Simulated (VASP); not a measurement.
## RbGeF3: single point with PBE

Crystal: RbGeF3.

```
Rb Ge F
1.0
     4.55709    0.00000    0.00000
     0.00000    4.55709    0.00000
     0.00000    0.00000    4.34192
Rb Ge F
1 1 3
Direct
  0.00000 0.00000 0.00000
  0.50000 0.50000 0.50000
  0.50000 0.50000 0.00000
  0.50000 0.00000 0.50000
  0.00000 0.50000 0.50000
```

This cell differs from its parent crystal: epitaxial xy strain +3.0%.

```
Program             : VASP 6.6.1
Task                : single point
Functional          : PBE
Potentials or basis : VASP PAW PBE potentials, release 64 (Rb_sv, Ge_d, F)
Cutoff              : 520 eV
k mesh              : 6 × 6 × 6
Occupations         : fermi-dirac, width 0.02 eV
Spin                : no spin polarisation
```

```json
{
 "Pressure": "0.3 GPa",
 "Band gap on the k mesh": "1.85 eV"
}
```

Stress tensor (GPa, compression positive):
```
-0.75  0.00  0.00
 0.00 -0.75  0.00
 0.00  0.00  2.44
```

Levels at points of the mesh, in eV from the valence-band top:
```
           k point  band 20  band 21  band 22  band 23  band 24  band 25
(0.00, 0.00, 0.00)    -4.37    -4.37    -4.36     3.99     5.21     5.33
(0.50, 0.00, 0.00)    -4.50    -4.47    -2.64     2.52     4.92     5.67
(0.50, 0.50, 0.00)    -4.61    -4.12    -1.34     2.61     2.61     5.69
(0.00, 0.00, 0.50)    -4.47    -4.47    -2.41     2.82     4.90     4.90
(0.50, 0.00, 0.50)    -4.59    -4.19    -1.11     2.52     2.95     4.82
(0.50, 0.50, 0.50)    -4.16    -4.10     0.00     1.85     1.85     2.24
```

It took 36 s on 1 thread of Intel(R) Xeon(R) 6975P-C (Granite Rapids), on a shared host, peak memory 0.25 GiB.

Caveat: the cell differs from its parent crystal (epitaxial xy strain +3.0%). A k mesh can miss the band edges.
